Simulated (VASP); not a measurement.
# Ag (Im-3m) in VASP: single point with PBEsol

Aim: the single point of Ag with PBEsol.

Everything below comes from runs of VASP 6.6.1. Logs are shortened: lines on timing, memory, paths and dates and some standing lists are left out, and cuts for length are marked.

**1. The cell of the first run**

Symmetry: Im-3m, No. 229, cubic system. The conventional cell has a = 3.226 Å, b = 3.226 Å, c = 3.226 Å, α = 90.00°, β = 90.00°, γ = 90.00°. Ag (site symmetry m-3m) has 14 Ag at 2.79 to 3.23 Å within 3.7 Å.

This isn't the form of Ag at room conditions, which is fcc.

**2. Single point, PBEsol**

File INCAR:

```
SYSTEM = Ag
PREC = Accurate
ENCUT = 500
EDIFF = 1E-6
ISMEAR = 0
SIGMA = 0.1
LREAL = .FALSE.
LASPH = .TRUE.
NELM = 120
ALGO = Normal
ISIF = 2
LWAVE = .FALSE.
LCHARG = .FALSE.
GGA = PS
NBANDS = 12
GGA_COMPAT = .FALSE.
```

File KPOINTS:

```
regular mesh
0
G
  18 18 18
  0 0 0
```

File POSCAR:

```
Ag
1.0
   -1.6128665824      1.6128665824      1.6128665824
    1.6128665824     -1.6128665824      1.6128665824
    1.6128665824      1.6128665824     -1.6128665824
Ag
1
Direct
    0.0000000000      0.0000000000      0.0000000000
```

Potentials or basis: VASP PAW PBE potentials, release 64 (Ag).

The run is started by

```
$ cat potpaw_PBE.64/Ag/POTCAR > POTCAR
$ mpirun -np 1 vasp_std > vasp.out
```

OUTCAR:

```text
SYSTEM = Ag
   PREC = Accurate
   ENCUT = 500
   EDIFF = 1E-6
   ISMEAR = 0
   LREAL = .FALSE.
   LASPH = .TRUE.
   NELM = 120
   ISIF = 2
   GGA = PS

 ion  position               nearest neighbor table
   1  0.000  0.000  0.000-

  LATTYP: Found a body centered cubic cell.
 ALAT       =     3.2257331648

  Lattice vectors:

 A1 = (  -1.6128665824,   1.6128665824,   1.6128665824)
 A2 = (   1.6128665824,  -1.6128665824,   1.6128665824)
 A3 = (   1.6128665824,   1.6128665824,  -1.6128665824)

Analysis of symmetry for initial positions (statically):
=====================================================================
 Subroutine PRICEL returns:
 Original cell was already a primitive cell.

 Routine SETGRP: Setting up the symmetry group for a
 body centered cubic supercell.

 Subroutine GETGRP returns: Found 48 space group operations
 (whereof 48 operations were pure point group operations)
 out of a pool of 48 trial point group operations.

The static configuration has the point symmetry O_h .

Analysis of symmetry for dynamics (positions and initial velocities):
=====================================================================
 Subroutine PRICEL returns:
 Original cell was already a primitive cell.

 Routine SETGRP: Setting up the symmetry group for a
 body centered cubic supercell.

 Subroutine GETGRP returns: Found 48 space group operations
 (whereof 48 operations were pure point group operations)
 out of a pool of 48 trial point group operations.

The dynamic configuration has the point symmetry O_h .

 Subroutine INISYM returns: Found 48 space group operations
 (whereof 48 operations are pure point group operations),
 and found     1 'primitive' translations

----------------------------------------------------------------------------------------

                                     Primitive cell

  volume of cell :      16.7824

  direct lattice vectors                    reciprocal lattice vectors
    -1.612866582  1.612866582  1.612866582     0.000000000  0.310007043  0.310007043
     1.612866582 -1.612866582  1.612866582     0.310007043  0.000000000  0.310007043
     1.612866582  1.612866582 -1.612866582     0.310007043  0.310007043  0.000000000

  length of vectors
     2.793566867  2.793566867  2.793566867     0.438416165  0.438416165  0.438416165

  position of ions in fractional coordinates (direct lattice)
     0.000000000  0.000000000  0.000000000

  ion indices of the primitive-cell ions
   primitive index   ion index
                 1           1

----------------------------------------------------------------------------------------

 KPOINTS: regular mesh

Automatic generation of k-mesh.
 Grid dimensions read from file:
 generate k-points for:   18   18   18

 Generating k-lattice:

  Cartesian coordinates                     Fractional coordinates (reciprocal lattice)
     0.000000000  0.017222614  0.017222614     0.055555556  0.000000000  0.000000000
     0.017222614  0.000000000  0.017222614     0.000000000  0.055555556  0.000000000
     0.017222614  0.017222614  0.000000000     0.000000000  0.000000000  0.055555556

  Length of vectors
     0.024356454  0.024356454  0.024356454

  Shift w.r.t. Gamma in fractional coordinates (k-lattice)
     0.000000000  0.000000000  0.000000000

 Subroutine IBZKPT returns following result:
 ===========================================

 Found    195 irreducible k-points:

 Following reciprocal coordinates:
            Coordinates               Weight
  0.000000  0.000000  0.000000      1.000000
  0.055556  0.000000  0.000000     12.000000
  0.111111  0.000000  0.000000     12.000000
  0.166667  0.000000  0.000000     12.000000
  0.222222  0.000000  0.000000     12.000000
  0.277778  0.000000  0.000000     12.000000
[... 16 lines left out ...]
  0.333333  0.111111 -0.000000     48.000000
  0.388889  0.111111 -0.000000     48.000000
 [... further k-points ...]
   k-points           NKPTS =    195   k-points in BZ     NKDIM =    195   number of bands    NBANDS=     12
   number of dos      NEDOS =    301   number of ions     NIONS =      1
   total plane-waves  NPLWV =   8000
   dimension x,y,z NGX =    20 NGY =   20 NGZ =   20
   dimension x,y,z NGXF=    40 NGYF=   40 NGZF=   40
   ions per type =               1
   NGX,Y,Z   is equivalent  to a cutoff of  11.90, 11.90, 11.90 a.u.
   NGXF,Y,Z  is equivalent  to a cutoff of  23.80, 23.80, 23.80 a.u.
 SYSTEM =  Ag
   PREC   = accura    normal or accurate (medium, high low for compatibility)
   ISTART =      0    job   : 0-new  1-cont  2-samecut
   ICHARG =      2    charge: 1-file 2-atom 10-const
   ISPIN  =      1    spin polarized calculation?
   LNONCOLLINEAR =      F non collinear calculations
   LSORBIT =      F    spin-orbit coupling
   LASPH  =      T    aspherical Exc in radial PAW
   ENCUT  =  500.0 eV  36.75 Ry    6.06 a.u.   5.09  5.09  5.09*2*pi/ulx,y,z
   NELM   =    120;   NELMIN=  2; NELMDL= -5     # of ELM steps
   EDIFF  = 0.1E-05   stopping-criterion for ELM
   LREAL  =      F    real-space projection
   EDIFFG = 0.1E-04   stopping-criterion for IOM
   NSW    =      0    number of steps for IOM
   IBRION =     -1    ionic relax: 0-MD 1-quasi-New 2-CG
   NFREE  =      0    steps in history (QN), initial steepest desc. (CG)
   ISIF   =      2    stress and relaxation
   ISYM   =      2    0-nonsym 1-usesym 2-fastsym
   POTIM  = 0.5000    time-step for ionic-motion
   TEBEG  =    0.0;   TEEND  =   0.0 temperature during run
   PSTRESS=    0.0 pullay stress
   NELECT =      11.0000    total number of electrons
   NUPDOWN=      -1.0000    fix difference up-down
   EMIN   =  10.00;   EMAX   =-10.00  energy-range for DOS
   EFERMI =   0.00;   METHOD = LEGACY
   ISMEAR =     0;   SIGMA  =   0.10  broadening in eV -4-tet -1-fermi 0-gaus
   EFERMI_NEDOS =   21; number of points for ismear=-14 and -15
   IALGO  =     38    algorithm
   IMIX   =      4    mixing-type and parameters
     AMIX     =   0.40;   BMIX     =  1.00
     AMIX_MAG =   1.60;   BMIX_MAG =  1.00
  volume/ion in A,a.u.               =      16.78       113.25
  Fermi-wavevector in a.u.,A,eV,Ry     =   1.422069  2.687320 27.514787  2.022280
  Thomas-Fermi vector in A             =   2.542812
   LORBIT       =      0    0 simple, 1 ext, 2 COOP (PROOUT), +10 PAW based schemes
   GGA     = PS    functional components
   LHFCALC =     F    Hartree Fock is set to
   AEXX    =    0.0000 exact exchange contribution
   IVDW    =     0    specifies the selected vdW correction
   LEPSILON=     F    determine dielectric tensor
   LRPA    =     F    only Hartree local field effects (RPA)
 non-spin polarized calculation
 Gauss-broadening in eV      SIGMA  =   0.10
  energy-cutoff  :      500.00
  volume of cell :       16.78
 maximum number of plane-waves:       440
   NGX = 11   NGY = 11   NGZ = 11

 number of electron      10.9999993 magnetization

 Free energy of the ion-electron system (eV)
  ---------------------------------------------------
  ext. energy  EPLUGINS =         0.00000000
  ---------------------------------------------------
  free energy    TOTEN  =        -3.26716555 eV

  energy without entropy =       -3.26416763  energy(sigma->0) =       -3.26566659

 E-fermi :   8.4511     XC(G=0): -12.5069

 val. band max:        8.4338405573   @ k =  -0.3889   0.4444   0.1111
 cond. band min:       8.4594428853   @ k =   0.2778   0.1667   0.0556
 fundamental gap:      0.0256023280
 Fermi energy:         8.4511107841

 k-point     1 :       0.0000    0.0000    0.0000
  band No.  band energies     occupation
      1       0.5130      2.00000
      2       3.5053      2.00000
      3       3.5053      2.00000
      4       3.5053      2.00000
      5       4.8906      2.00000
      6       4.8906      2.00000
      7      26.4569      0.00000
      8      26.4569      0.00000
      9      26.4569      0.00000
     10      33.0015      0.00000
     11      33.0015      0.00000
     12      33.0327      0.00000

 k-point     2 :       0.0556    0.0000    0.0000
  band No.  band energies     occupation
      1       0.6168      2.00000
      2       3.4788      2.00000
      3       3.5092      2.00000
      4       3.5660      2.00000
      5       4.8610      2.00000
      6       4.8925      2.00000
      7      26.2232      0.00000
      8      26.4337      0.00000
      9      26.5352      0.00000
     10      31.4587      0.00000
     11      31.7075      0.00000
     12      32.3396      0.00000

 k-point     3 :       0.1111    0.0000    0.0000
  band No.  band energies     occupation
      1       0.9173      2.00000
      2       3.4033      2.00000
      3       3.5219      2.00000
      4       3.7438      2.00000
      5       4.7884      2.00000
      6       4.8986      2.00000
      7      25.3817      0.00000
      8      26.2353      0.00000
      9      26.7574      0.00000
     10      30.3511      0.00000
     11      30.4441      0.00000
     12      30.9080      0.00000

 k-point     4 :       0.1667    0.0000    0.0000
  band No.  band energies     occupation
      1       1.3694      2.00000
      2       3.2898      2.00000
      3       3.5642      2.00000
      4       4.0263      2.00000
      5       4.7129      2.00000
      6       4.9099      2.00000
      7      23.7911      0.00000
      8      25.6326      0.00000
      9      27.0877      0.00000
     10      29.2913      0.00000
     11      29.5762      0.00000
     12      30.2558      0.00000

 k-point     5 :       0.2222    0.0000    0.0000
  band No.  band energies     occupation
      1       1.8442      2.00000
      2       3.1538      2.00000
      3       3.7430      2.00000
      4       4.3916      2.00000
      5       4.6743      2.00000
      6       4.9270      2.00000
      7      21.7137      0.00000
      8      24.7242      0.00000
      9      27.4747      0.00000
     10      27.6845      0.00000
     11      29.3171      0.00000
     12      30.8211      0.00000

 k-point     6 :       0.2778    0.0000    0.0000
  band No.  band energies     occupation
      1       2.1131      2.00000
      2       3.0129      2.00000
      3       4.2835      2.00000
      4       4.6869      2.00000
      5       4.8066      2.00000
      6       4.9494      2.00000
      7      19.4776      0.00000
      8      23.7816      0.00000
      9      26.1948      0.00000
     10      27.8619      0.00000
     11      29.3302      0.00000
     12      31.8807      0.00000

 k-point     7 :       0.3333    0.0000    0.0000
  band No.  band energies     occupation
      1       2.1324      2.00000
      2       2.8838      2.00000
      3       4.7214      2.00000
      4       4.9743      2.00000
      5       5.2261      2.00000
      6       5.2520      2.00000
      7      17.2665      0.00000
      8      22.9626      0.00000
      9      24.9088      0.00000
     10      28.2007      0.00000
     11      29.4773      0.00000
     12      33.2801      0.00000

 k-point     8 :       0.3889    0.0000    0.0000
  band No.  band energies     occupation
      1       2.0541      2.00000
      2       2.7808      2.00000
      3       4.7759      2.00000
      4       4.9976      2.00000
      5       5.5936      2.00000
      6       6.4542      2.00000
      7      15.2050      0.00000
      8      22.3410      0.00000
      9      23.9078      0.00000
     10      28.4580      0.00000
     11      29.6780      0.00000
     12      33.7003      0.00000
[... 166 lines left out ...]
 k-point    20 :       0.1667    0.1111    0.0000
  band No.  band energies     occupation
      1       2.0872      2.00000
      2       3.2138      2.00000
      3       3.4305      2.00000
      4       4.6023      2.00000
      5       4.7396      2.00000
      6       5.0348      2.00000
      7      21.8926      0.00000
      8      23.1237      0.00000
      9      25.9961      0.00000
     10      27.6394      0.00000
     11      30.7024      0.00000
     12      31.8761      0.00000

 k-point    21 :       0.2222    0.1111   -0.0000
  band No.  band energies     occupation
      1       2.3387      2.00000
      2       3.0712      2.00000
      3       3.7428      2.00000
      4       4.6139      2.00000
      5       4.9867      2.00000
      6       5.4769      2.00000
      7      19.6604      0.00000
      8      22.2806      0.00000
      9      24.8742      0.00000
     10      28.0246      0.00000
     11      31.4097      0.00000
     12      31.8322      0.00000

 k-point    22 :       0.2778    0.1111   -0.0000
  band No.  band energies     occupation
      1       2.3347      2.00000
      2       2.9422      2.00000
      3       4.2312      2.00000
      4       4.6831      2.00000
      5       5.0725      2.00000
      6       6.3064      2.00000
      7      17.4461      0.00000
      8      21.5430      0.00000
      9      23.9130      0.00000
     10      28.3860      0.00000
     11      31.7635      0.00000
     12      32.1246      0.00000

 k-point    23 :       0.3333    0.1111   -0.0000
  band No.  band energies     occupation
      1       2.2428      2.00000
      2       2.8436      2.00000
      3       4.5612      2.00000
      4       4.7865      2.00000
      5       5.2367      2.00000
      6       7.3764      2.00000
      7      15.3737      0.00000
      8      20.9537      0.00000
      9      23.1688      0.00000
     10      28.6858      0.00000
     11      31.7605      0.00000
     12      32.5518      0.00000

 k-point    24 :       0.3889    0.1111   -0.0000
  band No.  band energies     occupation
      1       2.1618      2.00000
      2       2.7823      2.00000
      3       4.7007      2.00000
      4       4.8247      2.00000
      5       5.4587      2.00000
      6       8.5468      0.17592
      7      13.6110      0.00000
      8      20.5671      0.00000
      9      22.6989      0.00000
     10      28.8879      0.00000
     11      31.8214      0.00000
     12      32.5993      0.00000

 [... further k-points ...]
[... 5 lines left out ...]
  --------------------------------------------------------------------------------------
  -------------------------------------------------------------------------------------
  Total       -0.0229408     -0.0229408     -0.0229408     -0.0000000      0.0000000      0.0000000
  in kB       -2.1901017     -2.1901017     -2.1901017     -0.0000000      0.0000000      0.0000000
  external PRESSURE =      -2.1901017 kB  Pullay stress =       0.0000000 kB

 VOLUME and BASIS-vectors are now :
 -----------------------------------------------------------------------------
  energy-cutoff  :      500.00
  volume of cell :       16.78
      direct lattice vectors                 reciprocal lattice vectors
    -1.612866582  1.612866582  1.612866582     0.000000000  0.310007043  0.310007043
     1.612866582 -1.612866582  1.612866582     0.310007043  0.000000000  0.310007043
     1.612866582  1.612866582 -1.612866582     0.310007043  0.310007043  0.000000000

 POSITION                                       TOTAL-FORCE (eV/Angst)
 -----------------------------------------------------------------------------------
      0.00000      0.00000      0.00000         0.000000      0.000000      0.000000
 -----------------------------------------------------------------------------------
    total drift:                                0.000000      0.000000      0.000000

  FREE ENERGIE OF THE ION-ELECTRON SYSTEM (eV)
  ---------------------------------------------------
  free  energy   TOTEN  =        -3.2671655520 eV

  energy  without entropy=       -3.2641676304  energy(sigma->0) =       -3.26566659
```

Wall time 19 s (1 thread of Intel Xeon (Emerald Rapids), shared host); peak memory 0.15 GiB.

Results:

* Free energy: -3.2672 eV
* Pressure: -0.2 GPa
* Band gap on the k mesh: zero (an odd number of electrons rules out a gap without spin polarisation)

Caveat: the PAW data sets were made with another functional, which shifts forces and pressure a little.

The gap in the log of VASP goes by the Fermi energy; the results here count the filled bands.